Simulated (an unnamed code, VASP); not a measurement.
## One calculation of ZrH, two programs

The input INCAR:

```
SYSTEM = ZrH
PREC     = Accurate       ! precision mode
ENCUT    = 400            ! plane-wave cutoff, eV
EDIFF    = 1E-8           ! SCF threshold, eV
ISMEAR   = -1             ! smearing method
SIGMA    = 0.02           ! smearing width, eV
LREAL    = .FALSE.        ! projectors in reciprocal space
LASPH    = .TRUE.         ! aspherical terms in the spheres
NELM     = 120            ! most SCF steps
ALGO     = Normal         ! electronic algorithm
ISIF     = 2              ! what is computed and relaxed
LWAVE    = .FALSE.        ! write WAVECAR
LCHARG   = .FALSE.        ! write CHGCAR
GGA      = PS             ! functional
LEFG     = .TRUE.       
NBANDS   = 21             ! bands
GGA_COMPAT= .FALSE.
```

KPOINTS

```
regular mesh
0
G
  9 9 6
  0 0 0
```

The input POSCAR:

```
ZrH
1.0
    3.3076475325      0.0000000000      0.0000000000
    0.0000000000      3.3076475325      0.0000000000
    0.0000000000      0.0000000000      4.9480000000
Zr H
2 2
Direct
    0.0000000000      0.5000000000      0.0000000000
    0.5000000000      0.0000000000      0.5000000000
    0.0000000000      0.0000000000      0.7500000000
    0.0000000000      0.0000000000      0.2500000000
```

Input for the unnamed code:

```yaml
crystal:
  lattice:
    - [3.3076475325, 0.0, 0.0]
    - [0.0, 3.3076475325, 0.0]
    - [0.0, 0.0, 4.948]
  atoms:
    - { symbol: Zr, position: [0.0, 0.5, 0.0] }
    - { symbol: Zr, position: [0.5, 0.0, 0.5] }
    - { symbol: H, position: [0.0, 0.0, 0.75] }
    - { symbol: H, position: [0.0, 0.0, 0.25] }
kpoints:
  mp_grid: { grid: [9, 9, 6] }
scf:
  occupations: { method: fermi_dirac, width: 0.02 }
hamiltonian:
  xc: pbesol
  pseudopotentials: { kind: paw }
output:
  forces: true
  stress: true
  eigenvalues: true
  efg: { contact_densities: true }
```

Change from the starting cell: equal xx and yy strain of +2 %, PAW files.

Alike in both runs: task electric field gradients; functional PBEsol; k mesh 9 × 9 × 6; occupations fermi-dirac, width 0.02 eV; no spin polarisation.

|  | VASP | unnamed code |
| --- | --- | --- |
| version | VASP 6.6.1 | unnamed code |
| potentials or method | VASP PAW PBE potentials, release 64 (Zr_sv, H) | PAW with the unnamed code's default frozen-core files, scalar-relativistic |
| plane-wave cutoff (eV) | 400 | 420 |
| valence electrons in the cell | 26 | 26 |

VASP gave:

| Property | Result |
| --- | --- |
| pressure (GPa) | -6.9 |
| traceless stress, the component that is largest in VASP (GPa) | 1.27 |
| size of Vzz on the site where it differs most (V/Å²) | 67.7 |

Question: Estimate the unnamed code's values.

Answer: Pressure (GPa): -6.6; traceless stress, the component that is largest in VASP (GPa): 1.27; size of Vzz on the site where it differs most (V/Å²): 65.0.

VASP's potentials were made for PBE, not for PBEsol.

How long it took:

|  | unnamed code | VASP |
| --- | --- | --- |
| wall time | 2.2 s | not given |
| run on | 1 thread | 1 core |
| processor | Intel Xeon 6975P-C (Granite Rapids) | Intel Xeon 8259CL |
| launch command | `dft run input.yaml --threads 1 --pin off --max-ram 4096MiB --backend cpu --events-out ev --progress --plain --runs-dir out` | `mpirun -np 1 vasp_std > vasp.out` |

Each time is that of a single run on a shared host, so it is rough. A run may also have computed things that aren't shown. The unnamed code was a development build. These times show the scale of the cost.
